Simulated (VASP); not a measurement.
Set up this calculation in VASP 6.6.1, as the native input.

```
Task                   : single point
Functional             : LDA
Potentials or basis    : VASP PAW LDA potentials, release 64 (Na_pv, Ag)
Cutoff                 : 500 eV
k mesh                 : 5 × 5 × 5
Occupations            : fermi-dirac, width 0.1 eV
Spin                   : no spin polarisation
Dipole correction      : no
Further INCAR settings : ALGO = Normal; EDIFF = 1e-06; NBANDS = 28
```

The structure of NaAg3 lies in POSCAR:

```
NaAg3
1.0
    4.0699403956      0.0000000000      0.0000000000
    0.0000000000      4.0699403956      0.0000000000
    0.0000000000      0.0000000000      4.0699403956
Na Ag
1 3
Direct
    0.0000000000      0.0000000000      0.0000000000
    0.0000000000      0.5000000000      0.5000000000
    0.5000000000      0.0000000000      0.5000000000
    0.5000000000      0.5000000000      0.0000000000
```

The input as run:

INCAR

```
PREC = Accurate
ENCUT = 500
EDIFF = 1E-6
ISMEAR = -1
SIGMA = 0.1
LREAL = False
LASPH = True
NELM = 120
ALGO = Normal
ISIF = 2
LWAVE = False
LCHARG = True
LELF = True
LVHAR = True
NBANDS = 28
GGA_COMPAT = False
```

KPOINTS

```
Automatic mesh
0
Gamma
  5 5 5
```

Potentials or basis: VASP PAW LDA potentials, release 64 (Na_pv, Ag).

The run is started by

```sh
$ cat potpaw_LDA.64/Na_pv/POTCAR potpaw_LDA.64/Ag/POTCAR > POTCAR
$ mpirun -np 1 vasp_std > vasp.out
```

It gave:

The pressure is 0.2 GPa and the band gap on the k mesh is zero (bands 20 and 21 overlap by 2.30 eV).

Wall time 22 s on 1 thread of Intel Xeon 8481C, with other jobs on the host, peak memory 0.15 GiB.
